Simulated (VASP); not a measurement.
Wanted: the native input for a VASP 6.6.1 run.

| Quantity | Value |
| --- | --- |
| Task | single point |
| Functional | PBEsol |
| Potentials or basis | VASP PAW PBE potentials, release 64 (Hf_pv, H) |
| Cutoff | 520 eV |
| k mesh | 9 × 9 × 1 |
| Occupations | gaussian, width 0.1 eV |
| Spin | no spin polarisation |
| Dipole correction | yes |
| Further INCAR settings | ALGO = Normal; EDIFF = 1e-07; NBANDS = 24 |

The structure of Hf3H lies in POSCAR:

```
Hf3H
1.0
    3.1240671824      0.0000000000      0.0000000000
   -1.5620335912      2.7055215431      0.0000000000
    0.0000000000      0.0000000000     24.1015803460
Hf H
3 1
Direct
    0.6666666667      0.3333333333      0.3526739690
    0.3333333333      0.6666666667      0.4505123066
    0.0000000000      0.0000000000      0.5599985199
    0.0000000000      0.0000000000      0.6374610797
```

The input as run:

INCAR

```
ALGO = Normal
DIPOL = 0.5 0.5 0.500
EDIFF = 1E-7
ENCUT = 520
GGA = PS
IDIPOL = 3
ISIF = 2
ISMEAR = 0
LASPH = T
LCHARG = F
LDIPOL = T
LREAL = F
LWAVE = F
NBANDS = 24
NELM = 100
PREC = Accurate
SIGMA = 0.1
```

KPOINTS

```
k-points
0
Gamma
  9 9 1
```

Potentials or basis: VASP PAW PBE potentials, release 64 (Hf_pv, H).

Command:

```console
$ cat potpaw_PBE.64/Hf_pv/POTCAR potpaw_PBE.64/H/POTCAR > POTCAR
$ mpirun -np 1 vasp_std > vasp.out
```

It gave:

- Largest force: 0.036 eV/Å

Caveat: the PAW data sets were made with another functional, which shifts forces and pressure a little.

Wall time 2.2 min on 1 thread of Intel(R) Xeon(R) Platinum 8488C (Sapphire Rapids), on a shared host, peak memory 0.33 GiB.
